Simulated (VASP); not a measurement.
# BaCuSF in VASP: notebook

Runs on BaCuSF. Level: LDA. Tasks: single point.

All numbers are computed with VASP 6.6.1; they aren't measurements. Logs are shortened: lines on timing, memory, paths and dates and some standing lists are left out, and cuts for length are marked.

## Step 1: The cell of the first run

The structure is tetragonal, space group P4/nmm (No. 129). Conventional cell: a = 4.130 Å, b = 4.130 Å, c = 9.106 Å, α = 90.00°, β = 90.00°, γ = 90.00°. Within 3.6 Å of Ba (site symmetry 4mm) lie 4 F at 2.64 Å and 4 S at 3.33 Å and 4 Cu at 3.57 Å. Cu (site symmetry -4m2) has 4 S at 2.44 Å and 4 Cu at 2.92 Å within 3.2 Å. S (site symmetry 4mm) has 4 Cu at 2.44 Å within 3.2 Å. Within 3.5 Å of F (site symmetry -4m2) lie 4 Ba at 2.64 Å and 4 F at 2.92 Å.

## Step 2: Single point, LDA

Contents of INCAR:

```
PREC = Accurate ; ENCUT = 520
EDIFF = 1E-6 ; ISMEAR = 0
SIGMA = 0.01 ; LREAL = F
LASPH = T ; NELM = 80
ALGO = Normal ; ISIF = 2
LWAVE = F ; LCHARG = T
LELF = T ; LVHAR = T
NBANDS = 44
```

Contents of KPOINTS:

```
regular mesh
0
Gamma
  6 6 2
```

Contents of POSCAR:

```
BaCuSF
1.0
    4.1299260000      0.0000000000      0.0000000000
    0.0000000000      4.1299260000      0.0000000000
    0.0000000000      0.0000000000      9.1064660000
Ba Cu S F
2 2 2 2
Direct
    0.0000000000      0.5000000000      0.8199030000
    0.5000000000      0.0000000000      0.1800970000
    0.5000000000      0.5000000000      0.5000000000
    0.0000000000      0.0000000000      0.5000000000
    0.0000000000      0.5000000000      0.3565070000
    0.5000000000      0.0000000000      0.6434930000
    0.5000000000      0.5000000000      0.0000000000
    0.0000000000      0.0000000000      0.0000000000
```

Potentials or basis: VASP PAW LDA potentials, release 64 (Ba_sv, Cu, S, F).

Command:

```bash
cat potpaw_LDA.64/Ba_sv/POTCAR potpaw_LDA.64/Cu/POTCAR potpaw_LDA.64/S/POTCAR potpaw_LDA.64/F/POTCAR > POTCAR
mpirun -np 1 vasp_std > vasp.out
```

OUTCAR:

```text
PREC = Accurate
   ENCUT = 520
   EDIFF = 1E-6
   ISMEAR = 0
   LREAL = F
   LASPH = T
   NELM = 80
   ISIF = 2

 ion  position               nearest neighbor table
   1  0.000  0.500  0.820-   7 2.64   8 2.64   8 2.64   7 2.64   6 3.33   6 3.33   6 3.33   6 3.33
                             3 3.57   4 3.57   4 3.57   3 3.57   2 4.39   2 4.39   2 4.39   2 4.39
   2  0.500  0.000  0.180-   7 2.64   8 2.64   7 2.64   8 2.64   5 3.33   5 3.33   5 3.33   5 3.33
                             4 3.57   3 3.57   4 3.57   3 3.57   1 4.39   1 4.39   1 4.39   1 4.39
   3  0.500  0.500  0.500-   5 2.44   6 2.44   6 2.44   5 2.44   2 3.57   1 3.57   1 3.57   2 3.57

   4  0.000  0.000  0.500-   5 2.44   6 2.44   5 2.44   6 2.44   1 3.57   1 3.57   2 3.57   2 3.57

   5  0.000  0.500  0.357-   3 2.44   4 2.44   4 2.44   3 2.44   2 3.33   2 3.33   2 3.33   2 3.33

   6  0.500  0.000  0.643-   3 2.44   4 2.44   3 2.44   4 2.44   1 3.33   1 3.33   1 3.33   1 3.33

   7  0.500  0.500  0.000-   1 2.64   2 2.64   2 2.64   1 2.64
   8  0.000  0.000  0.000-   1 2.64   2 2.64   1 2.64   2 2.64

  LATTYP: Found a simple tetragonal cell.
 ALAT       =     4.1299260000
 C/A-ratio  =     2.2049949563

  Lattice vectors:

 A1 = (   4.1299260000,   0.0000000000,   0.0000000000)
 A2 = (   0.0000000000,   4.1299260000,   0.0000000000)
 A3 = (   0.0000000000,   0.0000000000,   9.1064660000)

Analysis of symmetry for initial positions (statically):
=====================================================================
 Subroutine PRICEL returns:
 Original cell was already a primitive cell.

 Routine SETGRP: Setting up the symmetry group for a
 simple tetragonal supercell.

 Subroutine GETGRP returns: Found 16 space group operations
 (whereof  8 operations were pure point group operations)
 out of a pool of 16 trial point group operations.

The static configuration has the point symmetry D_2d.
 The point group associated with its full space group is D_4h.

Analysis of symmetry for dynamics (positions and initial velocities):
=====================================================================
 Subroutine PRICEL returns:
 Original cell was already a primitive cell.

 Routine SETGRP: Setting up the symmetry group for a
 simple tetragonal supercell.

 Subroutine GETGRP returns: Found 16 space group operations
 (whereof  8 operations were pure point group operations)
 out of a pool of 16 trial point group operations.

The dynamic configuration has the point symmetry D_2d.
 The point group associated with its full space group is D_4h.

 Subroutine INISYM returns: Found 16 space group operations
 (whereof  8 operations are pure point group operations),
 and found     1 'primitive' translations

----------------------------------------------------------------------------------------

                                     Primitive cell

  volume of cell :     155.3225

  direct lattice vectors                    reciprocal lattice vectors
     4.129926000  0.000000000  0.000000000     0.242135089  0.000000000  0.000000000
     0.000000000  4.129926000  0.000000000     0.000000000  0.242135089  0.000000000
     0.000000000  0.000000000  9.106466000     0.000000000  0.000000000  0.109812083

  length of vectors
     4.129926000  4.129926000  9.106466000     0.242135089  0.242135089  0.109812083

  position of ions in fractional coordinates (direct lattice)
     0.000000000  0.500000000  0.819903000
     0.500000000  0.000000000  0.180097000
     0.500000000  0.500000000  0.500000000
     0.000000000  0.000000000  0.500000000
     0.000000000  0.500000000  0.356507000
     0.500000000  0.000000000  0.643493000
     0.500000000  0.500000000  0.000000000
     0.000000000  0.000000000  0.000000000

  ion indices of the primitive-cell ions
   primitive index   ion index
                 1           1
                 2           2
                 3           3
                 4           4
                 5           5
                 6           6
                 7           7
                 8           8

----------------------------------------------------------------------------------------

 KPOINTS: regular mesh

Automatic generation of k-mesh.
 Grid dimensions read from file:
 generate k-points for:    6    6    2

 Generating k-lattice:

  Cartesian coordinates                     Fractional coordinates (reciprocal lattice)
     0.040355848  0.000000000  0.000000000     0.166666667  0.000000000  0.000000000
     0.000000000  0.040355848  0.000000000     0.000000000  0.166666667  0.000000000
     0.000000000  0.000000000  0.054906041     0.000000000  0.000000000  0.500000000

  Length of vectors
     0.040355848  0.040355848  0.054906041

  Shift w.r.t. Gamma in fractional coordinates (k-lattice)
     0.000000000  0.000000000  0.000000000

 Subroutine IBZKPT returns following result:
 ===========================================

 Found     20 irreducible k-points:

 Following reciprocal coordinates:
            Coordinates               Weight
  0.000000  0.000000  0.000000      1.000000
  0.166667  0.000000  0.000000      4.000000
  0.333333  0.000000  0.000000      4.000000
  0.500000  0.000000  0.000000      2.000000
  0.166667  0.166667  0.000000      4.000000
  0.333333  0.166667  0.000000      8.000000
[... 12 lines left out ...]
  0.500000  0.333333  0.500000      4.000000
  0.500000  0.500000  0.500000      1.000000
   k-points           NKPTS =     20   k-points in BZ     NKDIM =     20   number of bands    NBANDS=     44
   number of dos      NEDOS =    301   number of ions     NIONS =      8
   total plane-waves  NPLWV =  71680
   dimension x,y,z NGX =    32 NGY =   32 NGZ =   70
   dimension x,y,z NGXF=    64 NGYF=   64 NGZF=  140
   ions per type =               2   2   2   2
   NGX,Y,Z   is equivalent  to a cutoff of  12.88, 12.88, 12.78 a.u.
   NGXF,Y,Z  is equivalent  to a cutoff of  25.76, 25.76, 25.56 a.u.
 SYSTEM =  unknown system
   PREC   = accura    normal or accurate (medium, high low for compatibility)
   ISTART =      0    job   : 0-new  1-cont  2-samecut
   ICHARG =      2    charge: 1-file 2-atom 10-const
   ISPIN  =      1    spin polarized calculation?
   LNONCOLLINEAR =      F non collinear calculations
   LSORBIT =      F    spin-orbit coupling
   LASPH  =      T    aspherical Exc in radial PAW
   ENCUT  =  520.0 eV  38.22 Ry    6.18 a.u.   7.68  7.68 16.93*2*pi/ulx,y,z
   NELM   =     80;   NELMIN=  2; NELMDL= -5     # of ELM steps
   EDIFF  = 0.1E-05   stopping-criterion for ELM
   LREAL  =      F    real-space projection
   EDIFFG = 0.1E-04   stopping-criterion for IOM
   NSW    =      0    number of steps for IOM
   IBRION =     -1    ionic relax: 0-MD 1-quasi-New 2-CG
   NFREE  =      0    steps in history (QN), initial steepest desc. (CG)
   ISIF   =      2    stress and relaxation
   ISYM   =      2    0-nonsym 1-usesym 2-fastsym
   POTIM  = 0.5000    time-step for ionic-motion
   TEBEG  =    0.0;   TEEND  =   0.0 temperature during run
   PSTRESS=    0.0 pullay stress
   NELECT =      68.0000    total number of electrons
   NUPDOWN=      -1.0000    fix difference up-down
   EMIN   =  10.00;   EMAX   =-10.00  energy-range for DOS
   EFERMI =   0.00;   METHOD = LEGACY
   ISMEAR =     0;   SIGMA  =   0.01  broadening in eV -4-tet -1-fermi 0-gaus
   EFERMI_NEDOS =   21; number of points for ismear=-14 and -15
   IALGO  =     38    algorithm
   IMIX   =      4    mixing-type and parameters
     AMIX     =   0.40;   BMIX     =  1.00
     AMIX_MAG =   1.60;   BMIX_MAG =  1.00
  volume/ion in A,a.u.               =      19.42       131.02
  Fermi-wavevector in a.u.,A,eV,Ry     =   1.243082  2.349084 21.024431  1.545252
  Thomas-Fermi vector in A             =   2.377408
   LORBIT       =      0    0 simple, 1 ext, 2 COOP (PROOUT), +10 PAW based schemes
   GGA     = CA    functional components
   LHFCALC =     F    Hartree Fock is set to
   AEXX    =    0.0000 exact exchange contribution
   IVDW    =     0    specifies the selected vdW correction
   LEPSILON=     F    determine dielectric tensor
   LRPA    =     F    only Hartree local field effects (RPA)
 non-spin polarized calculation
 Gauss-broadening in eV      SIGMA  =   0.01
  energy-cutoff  :      520.00
  volume of cell :      155.32
 maximum number of plane-waves:      4208
 NGX is ok and might be reduce to    32
   NGX = 15   NGY = 15   NGZ = 33

 number of electron      67.9999979 magnetization

 Free energy of the ion-electron system (eV)
  ---------------------------------------------------
  ext. energy  EPLUGINS =         0.00000000
  ---------------------------------------------------
  free energy    TOTEN  =       -44.56470296 eV

  energy without entropy =      -44.56470296  energy(sigma->0) =      -44.56470296

 E-fermi :   3.9000     XC(G=0): -10.3058

 val. band max:        3.7936883226   @ k =   0.0000   0.0000   0.0000
 cond. band min:       5.3085854771   @ k =   0.0000   0.0000   0.0000
 fundamental gap:      1.5148971544
 Fermi energy:         3.9000140869

 k-point     1 :       0.0000    0.0000    0.0000
  band No.  band energies     occupation
      1     -23.5085      2.00000
      2     -23.3348      2.00000
      3     -19.2885      2.00000
      4     -19.0816      2.00000
      5      -9.7174      2.00000
      6      -9.1681      2.00000
[... 36 lines left out ...]
     43       9.5356      0.00000
     44       9.6193      0.00000

 k-point     2 :       0.1667    0.0000    0.0000
  band No.  band energies     occupation
      1     -23.4788      2.00000
      2     -23.3272      2.00000
      3     -19.2924      2.00000
      4     -19.1156      2.00000
      5      -9.6952      2.00000
      6      -9.2650      2.00000
[... 36 lines left out ...]
     43       8.8755      0.00000
     44       8.9201      0.00000

 k-point     3 :       0.3333    0.0000    0.0000
  band No.  band energies     occupation
      1     -23.4094      2.00000
      2     -23.3205      2.00000
      3     -19.2928      2.00000
      4     -19.1937      2.00000
      5      -9.6474      2.00000
      6      -9.4336      2.00000
[... 36 lines left out ...]
     43       8.8549      0.00000
     44       9.3779      0.00000

 k-point     4 :       0.5000    0.0000    0.0000
  band No.  band energies     occupation
      1     -23.3456      2.00000
      2     -23.3456      2.00000
      3     -19.2634      2.00000
      4     -19.2634      2.00000
      5      -9.5677      2.00000
      6      -9.5677      2.00000
[... 694 lines left out ...]
     43       9.2216      0.00000
     44       9.3145      0.00000

 k-point    19 :       0.5000    0.3333    0.5000
  band No.  band energies     occupation
      1     -23.2893      2.00000
      2     -23.2893      2.00000
      3     -19.3174      2.00000
      4     -19.3174      2.00000
      5      -9.1982      2.00000
      6      -9.1982      2.00000
[... 36 lines left out ...]
     43       9.9608      0.00000
     44       9.9855      0.00000

 k-point    20 :       0.5000    0.5000    0.5000
  band No.  band energies     occupation
      1     -23.2701      2.00000
      2     -23.2701      2.00000
      3     -19.3361      2.00000
      4     -19.3361      2.00000
      5      -9.0214      2.00000
      6      -9.0214      2.00000
[... 36 lines left out ...]
     43      10.3740      0.00000
     44      10.3745      0.00000

------------------------ aborting loop because EDIFF is reached ----------------------------------------

  FORCE on cell =-STRESS in cart. coord.  units (eV):
  Direction    XX          YY          ZZ          XY          YZ          ZX
  --------------------------------------------------------------------------------------
  -------------------------------------------------------------------------------------
  Total       -5.7866428     -5.7866428     -5.3639353      0.0000000     -0.0000000      0.0000000
  in kB      -59.6901738    -59.6901738    -55.3298765      0.0000000     -0.0000000      0.0000000
  external PRESSURE =     -58.2367413 kB  Pullay stress =       0.0000000 kB

 VOLUME and BASIS-vectors are now :
 -----------------------------------------------------------------------------
  energy-cutoff  :      520.00
  volume of cell :      155.32
      direct lattice vectors                 reciprocal lattice vectors
     4.129926000  0.000000000  0.000000000     0.242135089  0.000000000  0.000000000
     0.000000000  4.129926000  0.000000000     0.000000000  0.242135089  0.000000000
     0.000000000  0.000000000  9.106466000     0.000000000  0.000000000  0.109812083

 POSITION                                       TOTAL-FORCE (eV/Angst)
 -----------------------------------------------------------------------------------
      0.00000      2.06496      7.46642         0.000000     -0.000000      0.249159
      2.06496      0.00000      1.64005        -0.000000     -0.000000     -0.249159
      2.06496      2.06496      4.55323         0.000000     -0.000000      0.000000
      0.00000      0.00000      4.55323         0.000000      0.000000      0.000000
      0.00000      2.06496      3.24652         0.000000     -0.000000      0.412773
      2.06496      0.00000      5.85995         0.000000      0.000000     -0.412773
      2.06496      2.06496      0.00000        -0.000000      0.000000      0.000000
      0.00000      0.00000      0.00000         0.000000     -0.000000      0.000000
 -----------------------------------------------------------------------------------
    total drift:                                0.000000      0.000000     -0.000000

  FREE ENERGIE OF THE ION-ELECTRON SYSTEM (eV)
  ---------------------------------------------------
  free  energy   TOTEN  =       -44.5647029579 eV

  energy  without entropy=      -44.5647029579  energy(sigma->0) =      -44.56470296
```

Wall time 1.9 min (1 thread of Intel Xeon Platinum 8488C (Sapphire Rapids), shared host); peak memory 0.3 GiB.

Results:

| Item | Value |
| --- | --- |
| Free energy | -44.5647 eV |
| Pressure | -5.8 GPa |
| Largest force | 0.413 eV/Å |
| Band gap on the k mesh | 1.51 eV |

Forces on the atoms (eV/Å):
```
Ba   0.000  0.000  0.249
Ba   0.000  0.000 -0.249
Cu   0.000  0.000  0.000
Cu   0.000  0.000  0.000
S    0.000  0.000  0.413
S    0.000  0.000 -0.413
F    0.000  0.000  0.000
F    0.000  0.000  0.000
```

Caveat: the cell stands under tension; spin-orbit coupling is left out, which moves the levels of the heavy elements. A k mesh can miss the band edges.

## Step 3: Single point, LDA

Contents of INCAR:

```
SYSTEM = BaCuSF
PREC = Accurate ; ENCUT = 520
EDIFF = 1E-6 ; ISMEAR = 0
SIGMA = 0.01 ; LREAL = .False.
LASPH = .True. ; NELM = 80
ALGO = Normal ; ISIF = 2
LWAVE = .False. ; LCHARG = .True.
GGA = CA ; LELF = .True.
LVHAR = .True. ; NBANDS = 44
```

Contents of KPOINTS:

```
regular mesh
0
Gamma
  6 6 2
  0 0 0
```

POSCAR: that of step 2 with these lines changed.

```diff
@@ -14,3 +14,3 @@
     0.5000000000      0.0000000000      0.6434930000
-    0.5000000000      0.5000000000      0.0000000000
+    0.5072640527      0.5000000000      0.0000000000
     0.0000000000      0.0000000000      0.0000000000
```

Potentials or basis: VASP PAW LDA potentials, release 64 (Ba_sv, Cu, S, F).

Command:

```bash
cat potpaw_LDA.64/Ba_sv/POTCAR potpaw_LDA.64/Cu/POTCAR potpaw_LDA.64/S/POTCAR potpaw_LDA.64/F/POTCAR > POTCAR
mpirun -np 1 vasp_std > vasp.out
```

Run time: 3 min. Hardware: 1 thread of Intel Xeon Platinum 8488C (Sapphire Rapids), shared host; peak memory 0.35 GiB.

It converged, with:

```
Free energy            : -44.5631 eV
Pressure               : -6.0 GPa
Largest force          : 0.414 eV/Å
Band gap on the k mesh : 1.51 eV
```

Forces in eV/Å, atoms in the order of the input:
```
Ba   0.051  0.000  0.244
Ba   0.013  0.000 -0.248
Cu   0.001  0.000  0.000
Cu   0.000  0.000  0.000
S    0.002  0.000  0.414
S    0.003  0.000 -0.414
F   -0.106  0.000  0.004
F    0.036  0.000  0.000
```

Stress tensor (GPa, compression positive):
```
-6.10  0.00 -0.07
 0.00 -6.11  0.00
-0.07  0.00 -5.67
```

Levels at points of the mesh, in eV from the valence-band top:
```csv
k point,band 32,band 33,band 34,band 35,band 36,band 37
"(0.00, 0.00, 0.00)",-0.46,0.00,0.00,1.51,1.60,2.38
"(0.50, 0.00, 0.00)",-0.62,-0.59,-0.59,2.19,2.19,3.23
"(0.00, 0.50, 0.00)",-0.62,-0.59,-0.59,2.19,2.19,3.23
"(0.50, 0.50, 0.00)",-1.57,-1.12,-1.12,3.02,3.02,4.49
"(0.00, 0.00, 0.50)",-0.54,-0.01,-0.01,1.78,1.89,2.19
"(0.50, 0.00, 0.50)",-0.59,-0.58,-0.58,2.36,2.36,3.11
"(0.00, 0.50, 0.50)",-0.59,-0.58,-0.58,2.36,2.36,3.12
"(0.50, 0.50, 0.50)",-1.59,-1.12,-1.12,3.18,3.18,4.55
```

Caveat: the cell stands under tension; spin-orbit coupling is left out, which moves the levels of the heavy elements. A k mesh can miss the band edges.
